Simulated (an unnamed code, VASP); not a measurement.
Te: VASP beside the unnamed code

POSCAR

```
Te
1.0
   14.0000000000      0.0000000000      0.0000000000
    0.0000000000     14.4000000000      0.0000000000
    0.0000000000      0.0000000000     14.8000000000
Te
1
Direct
    0.5000000000      0.5000000000      0.5000000000
```

The input INCAR.step1:

```
SYSTEM = Te
  PREC = Accurate
  ENCUT = 520
  EDIFF = 1E-5
  ISMEAR = -1
  SIGMA = 0.01
  LREAL = .FALSE.
  LASPH = .TRUE.
  NELM = 150
  ALGO = Normal
  ISIF = 2
  LWAVE = .TRUE.
  ISPIN = 2
  MAGMOM = 2
  LORBIT = 11
  NBANDS = 13
  GGA = PE
  ISYM = 0
```

The input INCAR.step2:

```
SYSTEM = Te
  PREC = Accurate
  ENCUT = 520
  EDIFF = 1E-6
  ISMEAR = -1
  SIGMA = 0.01
  LREAL = .FALSE.
  LASPH = .TRUE.
  NELM = 150
  ALGO = Normal
  ISIF = 2
  LWAVE = .FALSE.
  LCHARG = .TRUE.
  ISPIN = 2
  MAGMOM = 2
  LORBIT = 11
  GGA = PE
  LHFCALC = .TRUE.
  HFSCREEN = 0.2079
  PRECFOCK = Normal
  LELF = .TRUE.
  LVHAR = .TRUE.
  NBANDS = 13
  ISTART = 1
  ISYM = 0
```

File KPOINTS:

```
Automatic mesh
0
G
  1 1 1
  0 0 0
```

Input for the unnamed code:

```yaml
crystal:
  lattice:
    - [14.0, 0.0, 0.0]
    - [0.0, 14.4, 0.0]
    - [0.0, 0.0, 14.8]
  atoms:
    - { symbol: Te, position: [0.5, 0.5, 0.5], spin: 2.0 }
  symmetry: { detect: false, time_reversal: true }
hamiltonian:
  xc: hse06
  pseudopotentials:
    kind: paw
    paw:
      Te: "pseudopotentials/Te.paw"
basis:
  ecutwfc: 420
  fft_grid_basis: typed
kpoints:
  mp_grid: { grid: [1, 1, 1], shift: [0, 0, 0] }
magnetization:
  spin_polarized: true
scf:
  occupations: { method: fermi_dirac, width: 0.01 }
output:
  write_density: true
  write_potential: true
  elf: true
  volumetric_format: npy
```

Alike in both runs: task single point; functional HSE06; k mesh 1 × 1 × 1; occupations fermi-dirac, width 0.01 eV; collinear spin.

|  | VASP | unnamed code |
| --- | --- | --- |
| version | VASP 6.6.1 | unnamed code |
| potentials or method | VASP PAW PBE potentials, release 64 (Te) | plane waves (420 eV) with PAW, scalar-relativistic |
| plane-wave cutoff (eV) | 520 | 420 |
| valence electrons in the cell | 6 | 16 |

```tsv
	VASP	unnamed code	unnamed code less VASP
gap on the k mesh at the Fermi level (eV)	1.48	1.49	+0.004
net moment per atom (μB)	2.00	2.00	0.000
size of the moment on the site where the two differ most (μB)	1.02	2.00	+0.975
```

Site moments also hang on the region over which each program counts them. VASP's potentials hold 6 valence electrons a cell and the unnamed code's 16, so a difference there can come from the potentials and not from the codes. The unnamed code's warnings: stability check not made, xc potential rough in thin density.

Neither program's run includes spin-orbit coupling.

How long it took:

|  | VASP | unnamed code |
| --- | --- | --- |
| wall time | not given | 20 s |
| run on | 1 core | 4 threads |
| processor | virtual AMD Turin | Arm Neoverse V1 |
| launch command | `mpirun -np 1 vasp_gam > vasp.out` | `dft run input.yaml --threads 4 --pin off --max-ram 10240MiB --backend cpu --events-out ev --progress --plain --runs-dir out` |

Each run was timed once on a shared host, so it is rough. A time includes anything else that the run computed. The unnamed code was a development build. These times show the scale of the cost.
